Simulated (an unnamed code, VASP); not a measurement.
**One calculation of Ti5AlN6, two programs**

```
Ti Al N
1.0
     2.98407    0.00000    0.00000
     0.00000    2.98407    0.00000
     0.00000    0.00000   12.70586
Ti Al N
5 1 6
Direct
  0.50000 0.50000 0.17001
  0.00000 0.00000 0.33225
  0.50000 0.50000 0.50000
  0.00000 0.00000 0.66775
  0.50000 0.50000 0.82999
  0.00000 0.00000 0.00000
  0.00000 0.00000 0.16015
  0.50000 0.50000 0.33403
  0.00000 0.00000 0.50000
  0.50000 0.50000 0.66597
  0.00000 0.00000 0.83985
  0.50000 0.50000 0.00000
```

Alike in both runs: task relaxation of cell and atoms; functional PBE; k mesh 12 × 12 × 4; occupations gaussian, width 0.1 eV; no spin polarisation.

```csv
,VASP,unnamed code
version,VASP 6.6.1,unnamed code
potentials or method,"VASP PAW PBE potentials, release 64 (Ti_sv, Al, N), cutoff 600 eV","scalar-relativistic, plane waves, PAW"
valence electrons in the cell,93,93
```

The unnamed code gave:

| Item | Value |
| --- | --- |
| gap on the k mesh at the Fermi level, each at its own relaxed structure (eV) | none |
| relaxed volume (Å³/atom) | 9.43 |
| relaxed length of the cell vector where the two differ most in proportion (Å) | 2.981 |

Question: What did VASP give for the same quantities?

Answer: gap on the k mesh at the Fermi level, each at its own relaxed structure (eV): none; relaxed volume (Å³/atom): 9.44; relaxed length of the cell vector where the two differ most in proportion (Å): 2.982.

A gap of «none» marks a metal or a gap that the smearing closes.

Run times:

- unnamed code: 6.4 min of wall time on 1 thread of an Intel Xeon at 2.5 GHz (Skylake/Cascade Lake), started by `dft run input.yaml --threads 1 --pin off --max-ram 2560MiB --backend cpu --events-out ev --progress --plain --runs-dir out`.

Each time is that of a single run on a host shared with other jobs, which can slow it. The unnamed code's time covers its whole relaxation, of 5 steps. The unnamed code was a development build.
